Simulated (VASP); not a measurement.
# NaMo18S36 (a cell with a defect) in VASP: single point with PBE

Aim: the single point of NaMo18S36 (a cell with a defect) with PBE.

All numbers are computed with VASP 6.6.1; they aren't measurements. Logs are shortened: lines on timing, memory, paths and dates and some standing lists are left out, and cuts for length are marked.

**1. The cell of the first run**

The cell holds a defect, 55 atoms: a = 9.367 Å, b = 9.367 Å, c = 12.083 Å, α = 90.00°, β = 90.00°, γ = 120.00°.

**2. Single point, PBE**

The input, INCAR:

```
SYSTEM = NaMo18S36
ALGO = Normal ; EDIFF = 1E-6
ENCUT = 520 ; GGA = PE
ISIF = 2 ; ISMEAR = -1
LASPH = .True. ; LCHARG = .False.
LREAL = Auto ; LWAVE = .False.
NBANDS = 270 ; NELECT = 474.0
NELM = 80 ; PREC = Accurate
SIGMA = 0.01
```

The input, KPOINTS:

```
Automatic mesh
0
Gamma
  1 1 1
  0.25 0.25 0.25
```

The input, POSCAR:

```
NaMo18S36
1.0
    9.3669868000      0.0000000800      0.0000000000
   -4.6834934700      8.1120484800      0.0000000000
    0.0000000000      0.0000000000     12.0827026900
Mo S Na
18 36 1
Direct
    0.2218806489      0.1124391680      0.2559329712
    0.1123479759      0.2211949294      0.7437254918
    0.2188383476      0.4439252294      0.2592188255
    0.1124331075      0.5546031933      0.7436702889
    0.2217860002      0.7790326941      0.2560092787
    0.1154031648      0.8897048641      0.7404669493
    0.5552468362      0.1124832966      0.2560020783
    0.4439752300      0.2182682918      0.7405076687
    0.5548029998      0.4445626730      0.2575197023
    0.4445106296      0.5540960431      0.7421027588
    0.5544171145      0.7797550731      0.2578007653
    0.4438988234      0.8896530861      0.7403672199
    0.8902589015      0.1153449626      0.2591813339
    0.7789777001      0.2211205890      0.7436777376
    0.8903378653      0.4439461793      0.2593356868
    0.7797935527      0.5538406173      0.7418692845
    0.8897035449      0.7794906483      0.2575636494
    0.7794252420      0.8890459611      0.7421356157
    0.2222032128      0.1116039906      0.6106742994
    0.1120627691      0.2220522961      0.3890137927
    0.2237323806      0.1098400711      0.8732059598
    0.1104982632      0.2238130104      0.1264735249
    0.2223105576      0.4434346011      0.6130552237
    0.1122208025      0.5582533194      0.3890716440
    0.2232078234      0.4438739476      0.8746145851
    0.1106911192      0.5550722487      0.1266669419
    0.2220459774      0.7754177009      0.6106124755
    0.1118848923      0.8902274202      0.3866102742
    0.2235334544      0.7785767057      0.8730237986
    0.1110185454      0.8897771024      0.1250456159
    0.5582819640      0.1116625422      0.6106562571
    0.4440152121      0.2223115368      0.3865962045
    0.5549525649      0.1099494114      0.8730391098
    0.4446780957      0.2234075609      0.1250189663
    0.5563551075      0.4437954192      0.6115369375
    0.4443554026      0.5562132642      0.3881293880
    0.5518512974      0.4344130788      0.8687232707
    0.4349200149      0.5518741630      0.1309762427
    0.5562321486      0.7774289036      0.6116169693
    0.4437492620      0.8903918637      0.3867786968
    0.5511499934      0.7822068583      0.8685578276
    0.4445718642      0.8897915221      0.1251503111
    0.8902228276      0.1112994986      0.6130694589
    0.7759412850      0.2219133604      0.3890432563
    0.8895715032      0.1102270199      0.8746479386
    0.7792930499      0.2236488036      0.1266551896
    0.8904595045      0.4432049362      0.6128944153
    0.7779850562      0.5561687592      0.3880574670
    0.8896533428      0.4438379452      0.8745241252
    0.7831005916      0.5513185663      0.1311187605
    0.8899027388      0.7773819331      0.6115436413
    0.7778627263      0.8897821500      0.3881338572
    0.8992803428      0.7817572767      0.8686669919
    0.7823633564      0.8991927200      0.1309717735
    0.6672202914      0.6668369845     -0.0001041985
```

Potentials or basis: VASP PAW PBE potentials, release 64 (Mo_sv, S, Na_pv).

The run is started by

```console
$ cat potpaw_PBE.64/Mo_sv/POTCAR potpaw_PBE.64/S/POTCAR potpaw_PBE.64/Na_pv/POTCAR > POTCAR
$ mpirun -np 1 vasp_std > vasp.out
```

OUTCAR:

```text
SYSTEM = NaMo18S36
   EDIFF = 1E-6
   ENCUT = 520
   GGA = PE
   ISIF = 2
   ISMEAR = -1
   LASPH = .True.
   LREAL = Auto
   NELECT = 474.0
   NELM = 80
   PREC = Accurate

 ion  position               nearest neighbor table
   1  0.222  0.112  0.256-  22 2.39  32 2.40  28 2.40  20 2.40  30 2.40  34 2.40   9 3.11  17 3.12
                             3 3.12  13 3.12   7 3.12   5 3.12
   2  0.112  0.221  0.744-  21 2.39  43 2.40  23 2.40  19 2.40  25 2.40  45 2.40  10 3.11  18 3.11
                             6 3.12   8 3.12  14 3.12   4 3.12
   3  0.219  0.444  0.259-  38 2.34  24 2.38  20 2.39  26 2.39  22 2.40  36 2.40  15 3.08  13 3.08
                             1 3.12   5 3.13   9 3.14  11 3.14
   4  0.112  0.555  0.744-  23 2.39  25 2.39  47 2.40  29 2.40  49 2.40  27 2.41  16 3.11  10 3.11
                            12 3.12   2 3.12  14 3.12   6 3.13
   5  0.222  0.779  0.256-  28 2.39  30 2.39  40 2.40  26 2.40  42 2.40  24 2.41  11 3.11  17 3.11
                            15 3.12   1 3.12   7 3.12   3 3.13
   6  0.115  0.890  0.740-  53 2.34  27 2.38  19 2.39  29 2.39  21 2.40  51 2.40  12 3.08   8 3.08
                             2 3.12   4 3.13  18 3.14  16 3.14
   7  0.555  0.112  0.256-  32 2.39  34 2.39  40 2.40  46 2.40  42 2.40  44 2.41   9 3.11  11 3.11
                            15 3.12   1 3.12   5 3.12  13 3.12
   8  0.444  0.218  0.741-  37 2.34  31 2.38  19 2.39  33 2.39  21 2.40  35 2.40   6 3.08  12 3.08
                             2 3.12  14 3.12  10 3.14  16 3.14
   9  0.555  0.445  0.258-  32 2.38  36 2.40  38 2.40  48 2.40  50 2.40  34 2.40   7 3.11   1 3.11
[... 40 lines left out ...]
  40  0.444  0.890  0.387-  11 2.38   5 2.40   7 2.40
  41  0.551  0.782  0.869-  12 2.33  10 2.40  18 2.40  55 2.46
  42  0.445  0.890  0.125-  11 2.40   7 2.40   5 2.40
  43  0.890  0.111  0.613-  18 2.38  14 2.39   2 2.40
  44  0.776  0.222  0.389-  13 2.38  15 2.39   7 2.41
  45  0.890  0.110  0.875-  14 2.39   2 2.40  18 2.40
  46  0.779  0.224  0.127-  13 2.39   7 2.40  15 2.40
  47  0.890  0.443  0.613-  16 2.38   4 2.40  14 2.40
  48  0.778  0.556  0.388-  15 2.40   9 2.40  17 2.40
  49  0.890  0.444  0.875-  16 2.40  14 2.40   4 2.40
  50  0.783  0.551  0.131-  15 2.33  17 2.40   9 2.40  55 2.46
  51  0.890  0.777  0.612-  18 2.40  16 2.40   6 2.40
  52  0.778  0.890  0.388-  17 2.39  11 2.40  13 2.40
  53  0.899  0.782  0.869-   6 2.34  18 2.39  16 2.40  55 2.46
  54  0.782  0.899  0.131-  13 2.34  17 2.39  11 2.40  55 2.46
  55  0.667  0.667  1.000-  50 2.46  41 2.46  53 2.46  38 2.46  54 2.46  37 2.46

  LATTYP: Found a hexagonal cell.
 ALAT       =     9.3669868000
 C/A-ratio  =     1.2899241718

  Lattice vectors:

 A1 = (   9.3669868000,   0.0000000800,   0.0000000000)
 A2 = (  -4.6834934700,   8.1120484800,   0.0000000000)
 A3 = (   0.0000000000,   0.0000000000,  12.0827026900)

Analysis of symmetry for initial positions (statically):
=====================================================================
 Subroutine PRICEL returns:
 Original cell was already a primitive cell.

 Routine SETGRP: Setting up the symmetry group for a
 hexagonal supercell.

 Subroutine GETGRP returns: Found  1 space group operations
 (whereof  1 operations were pure point group operations)
 out of a pool of 24 trial point group operations.

The static configuration has the point symmetry C_1 .

Analysis of symmetry for dynamics (positions and initial velocities):
=====================================================================
 Subroutine PRICEL returns:
 Original cell was already a primitive cell.

 Routine SETGRP: Setting up the symmetry group for a
 hexagonal supercell.

 Subroutine GETGRP returns: Found  1 space group operations
 (whereof  1 operations were pure point group operations)
 out of a pool of 24 trial point group operations.

The dynamic configuration has the point symmetry C_1 .

 Subroutine INISYM returns: Found  1 space group operations
 (whereof  1 operations are pure point group operations),
 and found     1 'primitive' translations

----------------------------------------------------------------------------------------

                                     Primitive cell

  volume of cell :     918.1096

  direct lattice vectors                    reciprocal lattice vectors
     9.366986800  0.000000080  0.000000000     0.106757917  0.061636713  0.000000000
[... 128 lines left out ...]

 Generating k-lattice:

  Cartesian coordinates                     Fractional coordinates (reciprocal lattice)
     0.106757917  0.061636713  0.000000000     1.000000000  0.000000000  0.000000000
    -0.000000001  0.123273424  0.000000000     0.000000000  1.000000000  0.000000000
     0.000000000  0.000000000  0.082762940     0.000000000  0.000000000  1.000000000

  Length of vectors
     0.123273424  0.123273424  0.082762940

  Shift w.r.t. Gamma in fractional coordinates (k-lattice)
     0.250000000  0.250000000  0.250000000

 Subroutine IBZKPT returns following result:
 ===========================================

 Found      6 irreducible k-points:

 Following reciprocal coordinates:
            Coordinates               Weight
  0.250000  0.250000  0.250000      2.000000
 -0.250000  0.500000  0.250000      2.000000
  0.500000  0.250000  0.250000      2.000000
 -0.250000 -0.250000  0.250000      2.000000
  0.250000  0.500000  0.250000      2.000000
  0.500000 -0.250000  0.250000      2.000000
   k-points           NKPTS =      6   k-points in BZ     NKDIM =      6   number of bands    NBANDS=    270
   number of dos      NEDOS =    301   number of ions     NIONS =     55
   total plane-waves  NPLWV = 441000
   dimension x,y,z NGX =    70 NGY =   70 NGZ =   90
   dimension x,y,z NGXF=   140 NGYF=  140 NGZF=  180
   ions per type =              18  36   1
   NGX,Y,Z   is equivalent  to a cutoff of  12.42, 12.42, 12.38 a.u.
   NGXF,Y,Z  is equivalent  to a cutoff of  24.85, 24.85, 24.77 a.u.
 SYSTEM =  NaMo18S36
   PREC   = accura    normal or accurate (medium, high low for compatibility)
   ISTART =      0    job   : 0-new  1-cont  2-samecut
   ICHARG =      2    charge: 1-file 2-atom 10-const
   ISPIN  =      1    spin polarized calculation?
   LNONCOLLINEAR =      F non collinear calculations
   LSORBIT =      F    spin-orbit coupling
   LASPH  =      T    aspherical Exc in radial PAW
   ENCUT  =  520.0 eV  38.22 Ry    6.18 a.u.  17.42 17.42 22.47*2*pi/ulx,y,z
   NELM   =     80;   NELMIN=  2; NELMDL= -5     # of ELM steps
   EDIFF  = 0.1E-05   stopping-criterion for ELM
   LREAL  =      T    real-space projection
   EDIFFG = 0.1E-04   stopping-criterion for IOM
   NSW    =      0    number of steps for IOM
   IBRION =     -1    ionic relax: 0-MD 1-quasi-New 2-CG
   NFREE  =      0    steps in history (QN), initial steepest desc. (CG)
   ISIF   =      2    stress and relaxation
   ISYM   =      2    0-nonsym 1-usesym 2-fastsym
   POTIM  = 0.5000    time-step for ionic-motion
   TEBEG  =    0.0;   TEEND  =   0.0 temperature during run
   PSTRESS=    0.0 pullay stress
   NELECT =     474.0000    total number of electrons
   NUPDOWN=      -1.0000    fix difference up-down
   EMIN   =  10.00;   EMAX   =-10.00  energy-range for DOS
   EFERMI =   0.00;   METHOD = LEGACY
   ISMEAR =    -1;   SIGMA  =   0.01  broadening in eV -4-tet -1-fermi 0-gaus
   EFERMI_NEDOS =   21; number of points for ismear=-14 and -15
   IALGO  =     38    algorithm
   IMIX   =      4    mixing-type and parameters
     AMIX     =   0.40;   BMIX     =  1.00
     AMIX_MAG =   1.60;   BMIX_MAG =  1.00
  volume/ion in A,a.u.               =      16.69       112.65
  Fermi-wavevector in a.u.,A,eV,Ry     =   1.313317  2.481809 23.467335  1.724800
  Thomas-Fermi vector in A             =   2.443648
   LORBIT       =      0    0 simple, 1 ext, 2 COOP (PROOUT), +10 PAW based schemes
   GGA     = PE    functional components
   LHFCALC =     F    Hartree Fock is set to
   AEXX    =    0.0000 exact exchange contribution
   IVDW    =     0    specifies the selected vdW correction
   LEPSILON=     F    determine dielectric tensor
   LRPA    =     F    only Hartree local field effects (RPA)
 non-spin polarized calculation
  energy-cutoff  :      520.00
  volume of cell :      918.11
 maximum number of plane-waves:     24710
 NGX is ok and might be reduce to    70

 number of electron     473.9999990 magnetization

 Free energy of the ion-electron system (eV)
  ---------------------------------------------------
  ext. energy  EPLUGINS =         0.00000000
  ---------------------------------------------------
  free energy    TOTEN  =      -400.80808319 eV

  energy without entropy =     -400.80808319  energy(sigma->0) =     -400.80808319

 E-fermi :   7.8669     XC(G=0): -11.1603

 val. band max:        7.6277058617   @ k =  -0.2500  -0.2500   0.2500
 cond. band min:       9.2591402584   @ k =  -0.2500   0.5000   0.2500
 fundamental gap:      1.6314343967
 Fermi energy:         7.8669129281

 k-point     1 :       0.2500    0.2500    0.2500
  band No.  band energies     occupation
      1     -53.2587      2.00000
      2     -53.2585      2.00000
      3     -53.2509      2.00000
      4     -53.2508      2.00000
      5     -53.2414      2.00000
      6     -53.2412      2.00000
[... 1501 lines left out ...]
    248       9.9144      0.00000
    249       9.9189      0.00000
 [bands above 249 left out]

------------------------ aborting loop because EDIFF is reached ----------------------------------------

  FORCE on cell =-STRESS in cart. coord.  units (eV):
  Direction    XX          YY          ZZ          XY          YZ          ZX
  --------------------------------------------------------------------------------------
  -------------------------------------------------------------------------------------
  Total       32.1905559     31.3998961     25.5486789     -0.6672316      0.1609447      0.1611687
  in kB       56.1751863     54.7954195     44.5845609     -1.1643744      0.2808619      0.2812526
  external PRESSURE =      51.8517222 kB  Pullay stress =       0.0000000 kB

 VOLUME and BASIS-vectors are now :
 -----------------------------------------------------------------------------
  energy-cutoff  :      520.00
  volume of cell :      918.11
      direct lattice vectors                 reciprocal lattice vectors
     9.366986800  0.000000080  0.000000000     0.106757917  0.061636713  0.000000000
    -4.683493470  8.112048480  0.000000000    -0.000000001  0.123273424  0.000000000
     0.000000000  0.000000000 12.082702690     0.000000000  0.000000000  0.082762940

 POSITION                                       TOTAL-FORCE (eV/Angst)
 -----------------------------------------------------------------------------------
      1.55175      0.91211      3.09236         0.110177     -0.064534     -0.000334
      0.01640      1.79434      8.98621        -0.109760      0.067035      0.002996
     -0.02926      3.60114      3.13206         0.096216     -0.029935     -0.003519
     -1.54432      4.49897      8.98555        -0.122453      0.066339     -0.003153
     -1.57113      6.31955      3.09328         0.120623     -0.063339      0.001814
     -3.08595      7.21733      8.94684        -0.096728      0.033091      0.000965
[... 47 lines left out ...]
      3.11702      7.29430      1.58249        -0.051948      0.053634      0.032634
      3.12672      5.40941     12.08144        -0.002483     -0.001301     -0.004909
 -----------------------------------------------------------------------------------
    total drift:                               -0.003948     -0.009432     -0.002169

  FREE ENERGIE OF THE ION-ELECTRON SYSTEM (eV)
  ---------------------------------------------------
  free  energy   TOTEN  =      -400.8080831921 eV

  energy  without entropy=     -400.8080831921  energy(sigma->0) =     -400.80808319
```

Wall time 70 min (1 thread of Intel Xeon Platinum 8259CL at 2.50GHz (Skylake/Cascade Lake), shared host); peak memory 1.4 GiB.

Results:

```yaml
Free_energy: -400.8081 eV
Largest_force: 0.150 eV/Å
```

Forces in eV/Å, atoms in the order of the input:
```
Mo   0.110 -0.065  0.000
Mo  -0.110  0.067  0.003
Mo   0.096 -0.030 -0.004
Mo  -0.122  0.066 -0.003
Mo   0.121 -0.063  0.002
Mo  -0.097  0.033  0.001
Mo   0.117 -0.076  0.002
Mo  -0.079  0.071  0.003
Mo   0.099 -0.077  0.017
Mo  -0.119  0.054 -0.012
Mo   0.129 -0.073 -0.017
Mo  -0.112  0.069 -0.004
Mo   0.082 -0.072 -0.001
Mo  -0.115  0.078 -0.002
Mo   0.114 -0.070  0.004
Mo  -0.129  0.075  0.019
Mo   0.120 -0.053  0.012
Mo  -0.099  0.078 -0.017
S    0.044 -0.030  0.015
S   -0.043  0.028 -0.016
S    0.046 -0.025 -0.021
S   -0.048  0.021  0.020
S    0.044 -0.032  0.020
S   -0.040  0.026 -0.024
S    0.052 -0.023 -0.014
S   -0.057  0.022  0.014
S    0.041 -0.028  0.023
S   -0.043  0.031 -0.019
S    0.059 -0.025 -0.015
S   -0.057  0.020  0.014
S    0.042 -0.028  0.022
S   -0.045  0.028 -0.021
S    0.053 -0.035 -0.014
S   -0.050  0.023  0.016
S    0.049 -0.033  0.022
S   -0.053  0.033 -0.020
S    0.052 -0.049 -0.029
S   -0.065  0.014  0.030
S    0.051 -0.033  0.012
S   -0.038  0.028 -0.022
S    0.063 -0.032  0.008
S   -0.058  0.029  0.015
S    0.044 -0.029  0.019
S   -0.043  0.030 -0.021
S    0.053 -0.028 -0.014
S   -0.054  0.032  0.015
S    0.040 -0.026  0.022
S   -0.050  0.035 -0.011
S    0.058 -0.027 -0.016
S   -0.066  0.033 -0.006
S    0.048 -0.032  0.022
S   -0.050  0.033 -0.022
S    0.068 -0.017 -0.031
S   -0.052  0.054  0.033
Na  -0.002 -0.001 -0.005
```

Levels at points of the mesh, in eV from the Fermi level:
```tsv
k point	band 234	band 235	band 236	band 237	band 238	band 239	band 240	band 241
(0.25, 0.25, 0.25)	-0.68	-0.53	-0.50	-0.24	1.39	1.40	1.58	1.59
```

Caveat: the cell carries a net charge on a neutralising background, which shifts energy and pressure; the cell is charged against a uniform background, so pressure and absolute levels hang on convention.
